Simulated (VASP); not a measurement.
Crystal: BP.

```
B P
1.0
    -2.24422    0.03507   -2.25501
    -2.21454   -2.24673    0.00539
    -4.43172    2.24399    2.16323
B P
2 2
Direct
  0.49993 0.49805 0.48477
  0.02279 0.99239 0.00427
  0.60385 0.63900 0.12889
  0.12342 0.12056 0.63208
```

| Quantity | Value |
| --- | --- |
| Program | VASP 6.6.1 |
| Task | relaxation of cell and atoms |
| Functional | PBE |
| Potentials or basis | VASP PAW PBE potentials, release 64 (B, P) |
| Cutoff | 600 eV |
| k mesh | 6 × 6 × 6 |
| Occupations | gaussian, width 0.1 eV |
| Spin | no spin polarisation |

At the start: pressure 10.4 GPa; volume 11.19 Å³/atom.

**Question.** How do energy, volume and symmetry change on relaxing?

**Answer.** Over 13 steps the energy falls by 99.5 meV/atom and the volume is 11.75 Å³/atom (+5.0 %); space group F-43m (No. 216, to 0.05 Å).

The path:
```
step  energy change (eV)  largest force (eV/Å)  pressure (GPa)  volume (Å³)
   1              0.0000                3.1157           10.40        44.76
   2             -0.0068                2.3194           -5.37        49.59
   3             -0.3658                0.6700            0.28        46.96
   4             -0.3661                0.6708            0.47        46.90
   5             -0.3904                0.3228           -1.17        47.35
   6             -0.3944                0.1849           -0.79        47.23
   7             -0.3966                0.0812            0.29        46.92
   8             -0.3966                0.0708            0.19        46.95
   9             -0.3971                0.0568            0.08        46.98
  10             -0.3973                0.0707           -0.03        47.01
  11             -0.3976                0.0498           -0.07        47.02
  12             -0.3980                0.0292           -0.18        47.05
  13             -0.3981                0.0095           -0.04        47.01
```

Final structure:
```cif
data_structure
_symmetry_space_group_name_H-M 'P 1'
_symmetry_Int_Tables_number 1
_cell_length_a 3.2172
_cell_length_b 3.2163
_cell_length_c 5.5665
_cell_angle_alpha 73.164
_cell_angle_beta 73.195
_cell_angle_gamma 59.985
_cell_volume 47.01
loop_
_atom_site_label
_atom_site_type_symbol
_atom_site_fract_x
_atom_site_fract_y
_atom_site_fract_z
_atom_site_occupancy
B1 B 0.49991 0.49977 0.50006 1
B2 B 0.00004 0.00016 0.00006 1
P1 P 0.62517 0.62521 0.12492 1
P2 P 0.12488 0.12486 0.62496 1
```

The PBE cell relaxation behind this (4 atoms in its input) took 4 min of wall time on one MPI rank of Intel Xeon 6975P-C (Granite Rapids). Command: `mpirun -np 1 vasp_std > vasp.out`. The host was shared with other jobs.
